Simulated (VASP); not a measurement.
# KI (Fm-3m) in VASP: relaxation of cell and atoms with PBE

Aim: the relaxation of cell and atoms of KI with PBE.

All numbers are computed with VASP 6.6.1; they aren't measurements. Logs are shortened: lines on timing, memory, paths and dates and some standing lists are left out, and cuts for length are marked.

### 1 The cell of the first run

The structure is cubic, space group Fm-3m (No. 225). Conventional cell: a = 7.178 Å, b = 7.178 Å, c = 7.178 Å, α = 90.00°, β = 90.00°, γ = 90.00°. Within 4.7 Å of K (site symmetry m-3m) lie 6 I at 3.59 Å. Within 4.7 Å of I (site symmetry m-3m) lie 6 K at 3.59 Å.

### 2 Relaxation of cell and atoms, PBE

Contents of INCAR:

```
PREC     = Accurate       # precision mode
ENCUT    = 500            # plane-wave cutoff, eV
EDIFF    = 1E-7           # SCF threshold, eV
ISMEAR   = 0              # smearing method
SIGMA    = 0.02           # smearing width, eV
LREAL    = F              # projectors in reciprocal space
LASPH    = T              # aspherical terms in the spheres
NELM     = 120            # most SCF steps
ALGO     = Normal         # electronic algorithm
ISIF     = 3              # what is computed and relaxed
LWAVE    = F              # write WAVECAR
LCHARG   = F              # write CHGCAR
GGA      = PE             # functional
IBRION   = 2              # ionic algorithm
NSW      = 80             # ionic steps
EDIFFG   = -0.015         # ionic threshold
GGA_COMPAT= F            
NELMIN   = 4
```

Contents of KPOINTS:

```
Automatic mesh
0
Gamma
  4 4 4
```

Contents of POSCAR:

```
KI
1.0
    7.1781486400      0.0000000000      0.0000000000
    0.0000000000     -7.1781486400      0.0000000000
    0.0000000000      0.0000000000     -7.1781486400
K I
4 4
Direct
    0.0000000000      1.0000000000      1.0000000000
    0.5000000000      0.5000000000      1.0000000000
    0.5000000000      1.0000000000      0.5000000000
    0.0000000000      0.5000000000      0.5000000000
    0.5000000000      0.0000000000      0.0000000000
    0.0000000000      0.5000000000      0.0000000000
    0.0000000000      0.0000000000      0.5000000000
    0.5000000000      0.5000000000      0.5000000000
```

Potentials or basis: VASP PAW PBE potentials, release 64 (K_sv, I).

On the command line:

```sh
> cat potpaw_PBE.64/K_sv/POTCAR potpaw_PBE.64/I/POTCAR > POTCAR
> mpirun -np 1 vasp_std > vasp.out
```

OUTCAR:

```text
PREC = Accurate
   ENCUT = 500
   EDIFF = 1E-7
   ISMEAR = 0
   LREAL = F
   LASPH = T
   NELM = 120
   ISIF = 3
   GGA = PE
   IBRION = 2
   NSW = 80
   EDIFFG = -0.015
   NELMIN = 4

 ion  position               nearest neighbor table
   1  0.000  0.000  0.000-   5 3.59   6 3.59   7 3.59   7 3.59   6 3.59   5 3.59
   2  0.500  0.500  0.000-   5 3.59   6 3.59   8 3.59   8 3.59   5 3.59   6 3.59
   3  0.500  0.000  0.500-   5 3.59   7 3.59   8 3.59   5 3.59   8 3.59   7 3.59
   4  0.000  0.500  0.500-   6 3.59   7 3.59   8 3.59   6 3.59   7 3.59   8 3.59
   5  0.500  0.000  0.000-   1 3.59   2 3.59   3 3.59   3 3.59   2 3.59   1 3.59
   6  0.000  0.500  0.000-   1 3.59   2 3.59   4 3.59   4 3.59   1 3.59   2 3.59
   7  0.000  0.000  0.500-   1 3.59   3 3.59   4 3.59   1 3.59   4 3.59   3 3.59
   8  0.500  0.500  0.500-   2 3.59   3 3.59   4 3.59   2 3.59   3 3.59   4 3.59

  LATTYP: Found a simple cubic cell.
 ALAT       =     7.1781486400

  Lattice vectors:

 A1 = (   7.1781486400,   0.0000000000,   0.0000000000)
 A2 = (   0.0000000000,  -7.1781486400,   0.0000000000)
 A3 = (   0.0000000000,   0.0000000000,  -7.1781486400)

Analysis of symmetry for initial positions (statically):
=====================================================================
 Subroutine PRICEL returns following result:

  LATTYP: Found a face centered cubic cell.
 ALAT       =     7.1781486400

  Lattice vectors:

 A1 = (   3.5890743200,   3.5890743200,   0.0000000000)
 A2 = (   3.5890743200,   0.0000000000,  -3.5890743200)
 A3 = (   0.0000000000,   3.5890743200,  -3.5890743200)

   4 primitive cells build up your supercell.

 Routine SETGRP: Setting up the symmetry group for a
 simple cubic supercell.

 Subroutine GETGRP returns: Found 48 space group operations
 (whereof 48 operations were pure point group operations)
 out of a pool of 48 trial point group operations.

The static configuration has the point symmetry O_h .

Analysis of symmetry for dynamics (positions and initial velocities):
=====================================================================
 Subroutine PRICEL returns following result:

  LATTYP: Found a face centered cubic cell.
 ALAT       =     7.1781486400

  Lattice vectors:

 A1 = (   3.5890743200,   3.5890743200,   0.0000000000)
 A2 = (   3.5890743200,   0.0000000000,  -3.5890743200)
 A3 = (   0.0000000000,   3.5890743200,  -3.5890743200)

   4 primitive cells build up your supercell.

 Routine SETGRP: Setting up the symmetry group for a
 simple cubic supercell.

 Subroutine GETGRP returns: Found 48 space group operations
 (whereof 48 operations were pure point group operations)
 out of a pool of 48 trial point group operations.

The dynamic configuration has the point symmetry O_h .

 Subroutine INISYM returns: Found 48 space group operations
 (whereof 48 operations are pure point group operations),
 and found     4 'primitive' translations

----------------------------------------------------------------------------------------

                                     Primitive cell

  volume of cell :      92.4650

  direct lattice vectors                    reciprocal lattice vectors
     3.589074320  3.589074320  0.000000000     0.139311687  0.139311687  0.139311687
     3.589074320  0.000000000 -3.589074320     0.139311687 -0.139311687 -0.139311687
     0.000000000  3.589074320 -3.589074320    -0.139311687  0.139311687 -0.139311687

  length of vectors
     5.075717580  5.075717580  5.075717580     0.241294921  0.241294921  0.241294921

  position of ions in fractional coordinates (direct lattice)
     0.000000000  0.000000000  0.000000000
     0.500000000  0.500000000  0.500000000

  ion indices of the primitive-cell ions
   primitive index   ion index
                 1           1
                 2           5

----------------------------------------------------------------------------------------

 KPOINTS: Automatic mesh

Automatic generation of k-mesh.
 Grid dimensions read from file:
 generate k-points for:    4    4    4

 Generating k-lattice:

  Cartesian coordinates                     Fractional coordinates (reciprocal lattice)
     0.034827922  0.000000000  0.000000000     0.250000000  0.000000000  0.000000000
     0.000000000 -0.034827922  0.000000000     0.000000000  0.250000000  0.000000000
     0.000000000  0.000000000 -0.034827922     0.000000000  0.000000000  0.250000000

  Length of vectors
     0.034827922  0.034827922  0.034827922

  Shift w.r.t. Gamma in fractional coordinates (k-lattice)
     0.000000000  0.000000000  0.000000000

 Subroutine IBZKPT returns following result:
 ===========================================

 Found     10 irreducible k-points:

 Following reciprocal coordinates:
            Coordinates               Weight
  0.000000  0.000000  0.000000      1.000000
  0.250000  0.000000  0.000000      6.000000
  0.500000  0.000000  0.000000      3.000000
  0.250000  0.250000  0.000000     12.000000
  0.500000  0.250000  0.000000     12.000000
  0.500000  0.500000  0.000000      3.000000
  0.250000  0.250000  0.250000      8.000000
  0.500000  0.250000  0.250000     12.000000
  0.500000  0.500000  0.250000      6.000000
  0.500000  0.500000  0.500000      1.000000
   k-points           NKPTS =     10   k-points in BZ     NKDIM =     10   number of bands    NBANDS=     38
   number of dos      NEDOS =    301   number of ions     NIONS =      8
   total plane-waves  NPLWV = 157464
   dimension x,y,z NGX =    54 NGY =   54 NGZ =   54
   dimension x,y,z NGXF=   108 NGYF=  108 NGZF=  108
   ions per type =               4   4
   NGX,Y,Z   is equivalent  to a cutoff of  12.51, 12.51, 12.51 a.u.
   NGXF,Y,Z  is equivalent  to a cutoff of  25.01, 25.01, 25.01 a.u.
 SYSTEM =  unknown system
   PREC   = accura    normal or accurate (medium, high low for compatibility)
   ISTART =      0    job   : 0-new  1-cont  2-samecut
   ICHARG =      2    charge: 1-file 2-atom 10-const
   ISPIN  =      1    spin polarized calculation?
   LNONCOLLINEAR =      F non collinear calculations
   LSORBIT =      F    spin-orbit coupling
   LASPH  =      T    aspherical Exc in radial PAW
   ENCUT  =  500.0 eV  36.75 Ry    6.06 a.u.  13.09 13.09 13.09*2*pi/ulx,y,z
   NELM   =    120;   NELMIN=  4; NELMDL= -5     # of ELM steps
   EDIFF  = 0.1E-06   stopping-criterion for ELM
   LREAL  =      F    real-space projection
   EDIFFG = -.1E-01   stopping-criterion for IOM
   NSW    =     80    number of steps for IOM
   IBRION =      2    ionic relax: 0-MD 1-quasi-New 2-CG
   NFREE  =      1    steps in history (QN), initial steepest desc. (CG)
   ISIF   =      3    stress and relaxation
   ISYM   =      2    0-nonsym 1-usesym 2-fastsym
   POTIM  = 0.5000    time-step for ionic-motion
   TEBEG  =    0.0;   TEEND  =   0.0 temperature during run
   PSTRESS=    0.0 pullay stress
   NELECT =      64.0000    total number of electrons
   NUPDOWN=      -1.0000    fix difference up-down
   EMIN   =  10.00;   EMAX   =-10.00  energy-range for DOS
   EFERMI =   0.00;   METHOD = LEGACY
   ISMEAR =     0;   SIGMA  =   0.02  broadening in eV -4-tet -1-fermi 0-gaus
   EFERMI_NEDOS =   21; number of points for ismear=-14 and -15
   IALGO  =     38    algorithm
   IMIX   =      4    mixing-type and parameters
     AMIX     =   0.40;   BMIX     =  1.00
     AMIX_MAG =   1.60;   BMIX_MAG =  1.00
  volume/ion in A,a.u.               =      46.23       311.99
  Fermi-wavevector in a.u.,A,eV,Ry     =   0.912268  1.723936 11.323213  0.832233
  Thomas-Fermi vector in A             =   2.036644
   LORBIT       =      0    0 simple, 1 ext, 2 COOP (PROOUT), +10 PAW based schemes
   GGA     = PE    functional components
   LHFCALC =     F    Hartree Fock is set to
   AEXX    =    0.0000 exact exchange contribution
   IVDW    =     0    specifies the selected vdW correction
   LEPSILON=     F    determine dielectric tensor
   LRPA    =     F    only Hartree local field effects (RPA)
 conjugate gradient relaxation of ions
 non-spin polarized calculation
 Gauss-broadening in eV      SIGMA  =   0.02
  energy-cutoff  :      500.00
  volume of cell :      369.86
 maximum number of plane-waves:      9448
 NGX is ok and might be reduce to    54

 number of electron      63.9999997 magnetization

 Free energy of the ion-electron system (eV)
  ---------------------------------------------------
  ext. energy  EPLUGINS =         0.00000000
  ---------------------------------------------------
  free energy    TOTEN  =       -22.26013026 eV

  energy without entropy =      -22.26013026  energy(sigma->0) =      -22.26013026

 E-fermi :  -0.5284     XC(G=0):  -6.9937

 val. band max:       -0.6531635602   @ k =   0.0000   0.0000   0.0000
 cond. band min:       3.2026394726   @ k =   0.0000   0.0000   0.0000
 fundamental gap:      3.8558030329
 Fermi energy:        -0.5284263009

 k-point     1 :       0.0000    0.0000    0.0000
  band No.  band energies     occupation
      1     -29.2421      2.00000
      2     -29.2401      2.00000
      3     -29.2401      2.00000
      4     -29.2401      2.00000
      5     -12.7602      2.00000
      6     -12.7602      2.00000
[... 30 lines left out ...]
     37       5.0022      0.00000
     38       5.0022      0.00000

 k-point     2 :       0.2500    0.0000    0.0000
  band No.  band energies     occupation
      1     -29.2418      2.00000
      2     -29.2404      2.00000
      3     -29.2401      2.00000
      4     -29.2401      2.00000
      5     -12.7668      2.00000
      6     -12.7570      2.00000
[... 30 lines left out ...]
     37       5.0040      0.00000
     38       5.3932      0.00000
[... 285 lines left out ...]
     37       6.4633      0.00000
     38       6.4633      0.00000

 k-point    10 :       0.5000    0.5000    0.5000
  band No.  band energies     occupation
      1     -29.2406      2.00000
      2     -29.2406      2.00000
      3     -29.2406      2.00000
      4     -29.2406      2.00000
      5     -12.8339      2.00000
      6     -12.8339      2.00000
[... 30 lines left out ...]
     37       6.9098      0.00000
     38       6.9098      0.00000

------------------------ aborting loop because EDIFF is reached ----------------------------------------

  FORCE on cell =-STRESS in cart. coord.  units (eV):
  Direction    XX          YY          ZZ          XY          YZ          ZX
  --------------------------------------------------------------------------------------
  -------------------------------------------------------------------------------------
  Total        0.0872886      0.0872886      0.0872886      0.0000000     -0.0000000     -0.0000000
  in kB        0.3781210      0.3781210      0.3781210      0.0000000     -0.0000000     -0.0000000
  external PRESSURE =       0.3781210 kB  Pullay stress =       0.0000000 kB

 VOLUME and BASIS-vectors are now :
 -----------------------------------------------------------------------------
  energy-cutoff  :      500.00
  volume of cell :      369.86
      direct lattice vectors                 reciprocal lattice vectors
     7.178148640  0.000000000  0.000000000     0.139311687  0.000000000  0.000000000
     0.000000000 -7.178148640  0.000000000     0.000000000 -0.139311687  0.000000000
     0.000000000  0.000000000 -7.178148640     0.000000000  0.000000000 -0.139311687

 POSITION                                       TOTAL-FORCE (eV/Angst)
 -----------------------------------------------------------------------------------
      0.00000      0.00000      0.00000        -0.000000      0.000000      0.000000
      3.58907     -3.58907      0.00000         0.000000     -0.000000      0.000000
      3.58907      0.00000     -3.58907         0.000000     -0.000000      0.000000
      0.00000     -3.58907     -3.58907         0.000000     -0.000000      0.000000
      3.58907      0.00000      0.00000        -0.000000      0.000000     -0.000000
      0.00000     -3.58907      0.00000        -0.000000      0.000000      0.000000
      0.00000      0.00000     -3.58907        -0.000000      0.000000     -0.000000
      3.58907     -3.58907     -3.58907        -0.000000      0.000000     -0.000000
 -----------------------------------------------------------------------------------
    total drift:                                0.000000      0.000000     -0.000000

  FREE ENERGIE OF THE ION-ELECTRON SYSTEM (eV)
  ---------------------------------------------------
  free  energy   TOTEN  =       -22.2601302621 eV

  energy  without entropy=      -22.2601302621  energy(sigma->0) =      -22.26013026

 reached required accuracy - stopping structural energy minimisation
```

Wall time 4.3 min (1 thread of Intel Xeon 8259CL, shared host); peak memory 0.44 GiB.

What came out:

```
Free energy             : -22.2601 eV
Pressure after relaxing : 0.0 GPa
Band gap on the k mesh  : 3.86 eV
```

Final structure:
```xyz
8
Lattice="7.1781 0.0000 0.0000 0.0000 -7.1781 0.0000 0.0000 0.0000 -7.1781" Properties=species:S:1:pos:R:3 pbc="T T T"
K     0.0000    0.0000    0.0000
K     3.5891   -3.5891    0.0000
K     3.5891    0.0000   -3.5891
K     0.0000   -3.5891   -3.5891
I     3.5891    0.0000    0.0000
I     0.0000   -3.5891    0.0000
I     0.0000    0.0000   -3.5891
I     3.5891   -3.5891   -3.5891
```

Levels at points of the mesh, in eV from the valence-band top:
| k point | band 29 | band 30 | band 31 | band 32 | band 33 | band 34 | band 35 | band 36 |
| --- | --- | --- | --- | --- | --- | --- | --- | --- |
| (0.00, 0.00, 0.00) | -0.34 | 0.00 | 0.00 | 0.00 | 3.86 | 5.01 | 5.01 | 5.01 |
| (0.50, 0.00, 0.00) | -0.19 | -0.19 | -0.19 | -0.19 | 5.15 | 5.15 | 5.58 | 5.58 |
| (0.50, 0.50, 0.00) | -0.29 | -0.29 | -0.29 | -0.29 | 6.02 | 6.02 | 6.02 | 6.02 |
| (0.50, 0.50, 0.50) | -0.30 | -0.30 | -0.30 | -0.30 | 5.47 | 5.47 | 5.47 | 5.47 |

Caveat: the relaxation stopped at its first step, so nothing moved; spin-orbit coupling is left out, which moves the levels of the heavy elements.
